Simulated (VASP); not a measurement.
# CdIr (P4mm) in VASP: notebook

CdIr is run at these levels: PBE; tasks: single point.

Program: VASP 6.6.1. These are calculated values, not measurements. Logs are shortened: lines on timing, memory, paths and dates and some standing lists are left out, and cuts for length are marked.

## (1) The cell of the first run

Symmetry: P4mm, No. 99, tetragonal system. The conventional cell has a = 3.348 Å, b = 3.348 Å, c = 3.453 Å, α = 90.00°, β = 90.00°, γ = 90.00°. Within 3.5 Å of Cd (site symmetry 4mm) lie 8 Ir at 2.55 to 3.44 Å and 6 Cd at 3.35 to 3.45 Å. Within 3.5 Å of Ir (site symmetry 4mm) lie 8 Cd at 2.55 to 3.44 Å and 6 Ir at 3.35 to 3.45 Å.

## (2) Single point, PBE (19.35 Å³/atom)

Contents of INCAR:

```
  ALGO = Normal
  EDIFF = 1E-6
  ENCUT = 500
  GGA = PE
  GGA_COMPAT = False
  ISIF = 2
  ISMEAR = -1
  LASPH = True
  LCHARG = True
  LELF = True
  LREAL = False
  LVHAR = True
  LWAVE = False
  NBANDS = 18
  NELM = 120
  PREC = Accurate
  SIGMA = 0.05
```

Contents of KPOINTS:

```
k-points
0
Gamma
  8 8 8
```

Contents of POSCAR:

```
CdIr
1.0
    3.3483156731      0.0000000000      0.0000000000
    0.0000000000      3.3483156731      0.0000000000
    0.0000000000      0.0000000000      3.4525875611
Cd Ir
1 1
Direct
    0.0000000000      0.0000000000      0.7424761500
    0.5000000000      0.5000000000      0.0187378300
```

Potentials or basis: VASP PAW PBE potentials, release 64 (Cd, Ir).

Started as:

```console
$ cat potpaw_PBE.64/Cd/POTCAR potpaw_PBE.64/Ir/POTCAR > POTCAR
$ mpirun -np 1 vasp_std > vasp.out
```

OUTCAR:

```text
EDIFF = 1E-6
   ENCUT = 500
   GGA = PE
   ISIF = 2
   ISMEAR = -1
   LASPH = True
   LREAL = False
   NELM = 120
   PREC = Accurate

 ion  position               nearest neighbor table
   1  0.000  0.000  0.742-   2 2.55   2 2.55   2 2.55   2 2.55   2 3.44   2 3.44   2 3.44   2 3.44

   2  0.500  0.500  0.019-   1 2.55   1 2.55   1 2.55   1 2.55   1 3.44   1 3.44   1 3.44   1 3.44

  LATTYP: Found a simple tetragonal cell.
 ALAT       =     3.3483156731
 C/A-ratio  =     1.0311415942

  Lattice vectors:

 A1 = (   3.3483156731,   0.0000000000,   0.0000000000)
 A2 = (   0.0000000000,   3.3483156731,   0.0000000000)
 A3 = (   0.0000000000,   0.0000000000,   3.4525875611)

Analysis of symmetry for initial positions (statically):
=====================================================================
 Subroutine PRICEL returns:
 Original cell was already a primitive cell.

 Routine SETGRP: Setting up the symmetry group for a
 simple tetragonal supercell.

 Subroutine GETGRP returns: Found  8 space group operations
 (whereof  8 operations were pure point group operations)
 out of a pool of 16 trial point group operations.

The static configuration has the point symmetry C_4v.

Analysis of symmetry for dynamics (positions and initial velocities):
=====================================================================
 Subroutine PRICEL returns:
 Original cell was already a primitive cell.

 Routine SETGRP: Setting up the symmetry group for a
 simple tetragonal supercell.

 Subroutine GETGRP returns: Found  8 space group operations
 (whereof  8 operations were pure point group operations)
 out of a pool of 16 trial point group operations.

The dynamic configuration has the point symmetry C_4v.

 Subroutine INISYM returns: Found  8 space group operations
 (whereof  8 operations are pure point group operations),
 and found     1 'primitive' translations

----------------------------------------------------------------------------------------

                                     Primitive cell

  volume of cell :      38.7077

  direct lattice vectors                    reciprocal lattice vectors
     3.348315673  0.000000000  0.000000000     0.298657623  0.000000000  0.000000000
     0.000000000  3.348315673  0.000000000     0.000000000  0.298657623  0.000000000
     0.000000000  0.000000000  3.452587561     0.000000000  0.000000000  0.289637839

  length of vectors
     3.348315673  3.348315673  3.452587561     0.298657623  0.298657623  0.289637839

  position of ions in fractional coordinates (direct lattice)
     0.000000000  0.000000000  0.742476150
     0.500000000  0.500000000  0.018737830

  ion indices of the primitive-cell ions
   primitive index   ion index
                 1           1
                 2           2

----------------------------------------------------------------------------------------

 KPOINTS: k-points

Automatic generation of k-mesh.
 Grid dimensions read from file:
 generate k-points for:    8    8    8

 Generating k-lattice:

  Cartesian coordinates                     Fractional coordinates (reciprocal lattice)
     0.037332203  0.000000000  0.000000000     0.125000000  0.000000000  0.000000000
     0.000000000  0.037332203  0.000000000     0.000000000  0.125000000  0.000000000
     0.000000000  0.000000000  0.036204730     0.000000000  0.000000000  0.125000000

  Length of vectors
     0.037332203  0.037332203  0.036204730

  Shift w.r.t. Gamma in fractional coordinates (k-lattice)
     0.000000000  0.000000000  0.000000000

 Subroutine IBZKPT returns following result:
 ===========================================

 Found     75 irreducible k-points:

 Following reciprocal coordinates:
            Coordinates               Weight
  0.000000  0.000000  0.000000      1.000000
  0.125000  0.000000  0.000000      4.000000
  0.250000  0.000000  0.000000      4.000000
  0.375000  0.000000  0.000000      4.000000
  0.500000  0.000000  0.000000      2.000000
  0.125000  0.125000  0.000000      4.000000
[... 16 lines left out ...]
  0.375000  0.125000  0.125000     16.000000
  0.500000  0.125000  0.125000      8.000000
 [... further k-points ...]
   k-points           NKPTS =     75   k-points in BZ     NKDIM =     75   number of bands    NBANDS=     18
   number of dos      NEDOS =    301   number of ions     NIONS =      2
   total plane-waves  NPLWV =  16128
   dimension x,y,z NGX =    24 NGY =   24 NGZ =   28
   dimension x,y,z NGXF=    48 NGYF=   48 NGZF=   56
   ions per type =               1   1
   NGX,Y,Z   is equivalent  to a cutoff of  11.92, 11.92, 13.48 a.u.
   NGXF,Y,Z  is equivalent  to a cutoff of  23.83, 23.83, 26.96 a.u.
 SYSTEM =  unknown system
   PREC   = accura    normal or accurate (medium, high low for compatibility)
   ISTART =      0    job   : 0-new  1-cont  2-samecut
   ICHARG =      2    charge: 1-file 2-atom 10-const
   ISPIN  =      1    spin polarized calculation?
   LNONCOLLINEAR =      F non collinear calculations
   LSORBIT =      F    spin-orbit coupling
   LASPH  =      T    aspherical Exc in radial PAW
   ENCUT  =  500.0 eV  36.75 Ry    6.06 a.u.   6.10  6.10  6.29*2*pi/ulx,y,z
   NELM   =    120;   NELMIN=  2; NELMDL= -5     # of ELM steps
   EDIFF  = 0.1E-05   stopping-criterion for ELM
   LREAL  =      F    real-space projection
   EDIFFG = 0.1E-04   stopping-criterion for IOM
   NSW    =      0    number of steps for IOM
   IBRION =     -1    ionic relax: 0-MD 1-quasi-New 2-CG
   NFREE  =      0    steps in history (QN), initial steepest desc. (CG)
   ISIF   =      2    stress and relaxation
   ISYM   =      2    0-nonsym 1-usesym 2-fastsym
   POTIM  = 0.5000    time-step for ionic-motion
   TEBEG  =    0.0;   TEEND  =   0.0 temperature during run
   PSTRESS=    0.0 pullay stress
   NELECT =      21.0000    total number of electrons
   NUPDOWN=      -1.0000    fix difference up-down
   EMIN   =  10.00;   EMAX   =-10.00  energy-range for DOS
   EFERMI =   0.00;   METHOD = LEGACY
   ISMEAR =    -1;   SIGMA  =   0.05  broadening in eV -4-tet -1-fermi 0-gaus
   EFERMI_NEDOS =   21; number of points for ismear=-14 and -15
   IALGO  =     38    algorithm
   IMIX   =      4    mixing-type and parameters
     AMIX     =   0.40;   BMIX     =  1.00
     AMIX_MAG =   1.60;   BMIX_MAG =  1.00
  volume/ion in A,a.u.               =      19.35       130.61
  Fermi-wavevector in a.u.,A,eV,Ry     =   1.335208  2.523176 24.256182  1.782779
  Thomas-Fermi vector in A             =   2.463930
   LORBIT       =      0    0 simple, 1 ext, 2 COOP (PROOUT), +10 PAW based schemes
   GGA     = PE    functional components
   LHFCALC =     F    Hartree Fock is set to
   AEXX    =    0.0000 exact exchange contribution
   IVDW    =     0    specifies the selected vdW correction
   LEPSILON=     F    determine dielectric tensor
   LRPA    =     F    only Hartree local field effects (RPA)
 non-spin polarized calculation
  energy-cutoff  :      500.00
  volume of cell :       38.71
 maximum number of plane-waves:      1012
   NGX = 13   NGY = 13   NGZ = 13

 number of electron      21.0000005 magnetization

 Free energy of the ion-electron system (eV)
  ---------------------------------------------------
  ext. energy  EPLUGINS =         0.00000000
  ---------------------------------------------------
  free energy    TOTEN  =        -7.42248536 eV

  energy without entropy =       -7.39683372  energy(sigma->0) =       -7.40965954

 E-fermi :   3.8098     XC(G=0): -11.7214

 val. band max:        3.8080647506   @ k =   0.2500   0.2500   0.3750
 cond. band min:       3.8117785582   @ k =   0.3750   0.0000   0.1250
 fundamental gap:      0.0037138076
 Fermi energy:         3.8098406696

 k-point     1 :       0.0000    0.0000    0.0000
  band No.  band energies     occupation
      1      -4.8842      2.00000
      2      -4.6068      2.00000
      3      -4.3568      2.00000
      4      -4.0269      2.00000
      5      -3.8363      2.00000
      6      -3.8363      2.00000
[... 10 lines left out ...]
     17      17.3179      0.00000
     18      22.4070      0.00000

 k-point     2 :       0.1250    0.0000    0.0000
  band No.  band energies     occupation
      1      -4.7988      2.00000
      2      -4.5102      2.00000
      3      -4.3666      2.00000
      4      -4.0166      2.00000
      5      -3.8466      2.00000
      6      -3.7308      2.00000
[... 10 lines left out ...]
     17      18.5021      0.00000
     18      22.0039      0.00000

 k-point     3 :       0.2500    0.0000    0.0000
  band No.  band energies     occupation
      1      -4.6443      2.00000
      2      -4.3731      2.00000
      3      -4.3407      2.00000
      4      -4.1270      2.00000
      5      -3.8915      2.00000
      6      -3.0783      2.00000
[... 10 lines left out ...]
     17      20.4423      0.00000
     18      20.9567      0.00000

 k-point     4 :       0.3750    0.0000    0.0000
  band No.  band energies     occupation
      1      -4.5731      2.00000
      2      -4.3471      2.00000
      3      -4.2753      2.00000
      4      -4.1268      2.00000
      5      -3.9729      2.00000
      6      -1.9073      2.00000
[... 10 lines left out ...]
     17      18.5805      0.00000
     18      19.0504      0.00000

 k-point     5 :       0.5000    0.0000    0.0000
  band No.  band energies     occupation
      1      -4.5567      2.00000
      2      -4.3302      2.00000
      3      -4.3190      2.00000
      4      -4.0354      2.00000
      5      -4.0253      2.00000
      6      -0.8329      2.00000
[... 10 lines left out ...]
     17      17.1966      0.00000
     18      17.9425      0.00000

 k-point     6 :       0.1250    0.1250    0.0000
  band No.  band energies     occupation
      1      -4.7021      2.00000
      2      -4.4611      2.00000
      3      -4.3968      2.00000
      4      -4.0349      2.00000
      5      -3.8657      2.00000
      6      -3.5142      2.00000
[... 307 lines left out ...]
 k-point    21 :       0.1250    0.1250    0.1250
  band No.  band energies     occupation
      1      -4.6880      2.00000
      2      -4.4359      2.00000
      3      -4.3835      2.00000
      4      -4.0602      2.00000
      5      -3.8908      2.00000
      6      -3.2871      2.00000
[... 10 lines left out ...]
     17      18.2444      0.00000
     18      20.5943      0.00000

 k-point    22 :       0.2500    0.1250    0.1250
  band No.  band energies     occupation
      1      -4.5204      2.00000
      2      -4.4298      2.00000
      3      -4.2883      2.00000
      4      -4.1726      2.00000
      5      -3.9310      2.00000
      6      -2.5769      2.00000
[... 10 lines left out ...]
     17      18.3487      0.00000
     18      20.0725      0.00000

 k-point    23 :       0.3750    0.1250    0.1250
  band No.  band energies     occupation
      1      -4.4620      2.00000
      2      -4.4289      2.00000
      3      -4.2934      2.00000
      4      -4.0561      2.00000
      5      -4.0020      2.00000
      6      -1.4378      2.00000
[... 10 lines left out ...]
     17      19.1128      0.00000
     18      20.0726      0.00000

 k-point    24 :       0.5000    0.1250    0.1250
  band No.  band energies     occupation
      1      -4.4416      2.00000
      2      -4.4410      2.00000
      3      -4.3113      2.00000
      4      -4.0652      2.00000
      5      -3.9456      2.00000
      6      -0.2326      2.00000
[... 10 lines left out ...]
     17      19.3381      0.00000
     18      20.6609      0.00000

 [... further k-points ...]
[... 5 lines left out ...]
  --------------------------------------------------------------------------------------
  -------------------------------------------------------------------------------------
  Total        4.2139101      4.2139101     -1.5398883      0.0000000      0.0000000     -0.0000000
  in kB      174.4208325    174.4208325    -63.7385676      0.0000000      0.0000000     -0.0000000
  external PRESSURE =      95.0343658 kB  Pullay stress =       0.0000000 kB

 VOLUME and BASIS-vectors are now :
 -----------------------------------------------------------------------------
  energy-cutoff  :      500.00
  volume of cell :       38.71
      direct lattice vectors                 reciprocal lattice vectors
     3.348315673  0.000000000  0.000000000     0.298657623  0.000000000  0.000000000
     0.000000000  3.348315673  0.000000000     0.000000000  0.298657623  0.000000000
     0.000000000  0.000000000  3.452587561     0.000000000  0.000000000  0.289637839

 POSITION                                       TOTAL-FORCE (eV/Angst)
 -----------------------------------------------------------------------------------
      0.00000      0.00000      2.56346         0.000000      0.000000     -2.838814
      1.67416      1.67416      0.06469        -0.000000      0.000000      2.838814
 -----------------------------------------------------------------------------------
    total drift:                                0.000000      0.000000     -0.000120

  FREE ENERGIE OF THE ION-ELECTRON SYSTEM (eV)
  ---------------------------------------------------
  free  energy   TOTEN  =        -7.4224853565 eV

  energy  without entropy=       -7.3968337183  energy(sigma->0) =       -7.40965954
```

It took 24 s on 1 thread of Intel Xeon 8481C, shared host; peak memory 0.18 GiB.

Results:

- Free energy: -7.4225 eV
- Pressure: 9.5 GPa
- Largest force: 2.839 eV/Å
- Band gap on the k mesh: zero (an odd number of electrons rules out a gap without spin polarisation)

Forces in eV/Å, atoms in the order of the input:
```
Cd   0.000  0.000 -2.839
Ir   0.000  0.000  2.839
```

Levels at points of the mesh, in eV from the Fermi level:
| k point | band 8 | band 9 | band 10 | band 11 | band 12 | band 13 |
| --- | --- | --- | --- | --- | --- | --- |
| (0.00, 0.00, 0.00) | -1.81 | -0.42 | -0.42 | 0.16 | 6.64 | 6.64 |
| (0.50, 0.00, 0.00) | -1.77 | -1.36 | -0.70 | 0.10 | 0.68 | 8.61 |
| (0.50, 0.50, 0.00) | -1.40 | -1.40 | 0.33 | 0.33 | 0.36 | 3.41 |
| (0.00, 0.00, 0.50) | -1.90 | -1.21 | -1.21 | 0.08 | 0.85 | 10.32 |
| (0.50, 0.00, 0.50) | -0.89 | -0.44 | -0.27 | 0.37 | 0.78 | 2.76 |
| (0.50, 0.50, 0.50) | -2.79 | 0.39 | 0.40 | 3.36 | 3.81 | 3.81 |

Caveat: the stress differs along the axes, from -6 to 17 GPa; spin-orbit coupling is left out, which moves the levels of the heavy elements; forces of over 1 eV/Å act on the atoms, so gaps and moduli don't describe the material at rest.

(Part 1 of 2 ends here.)
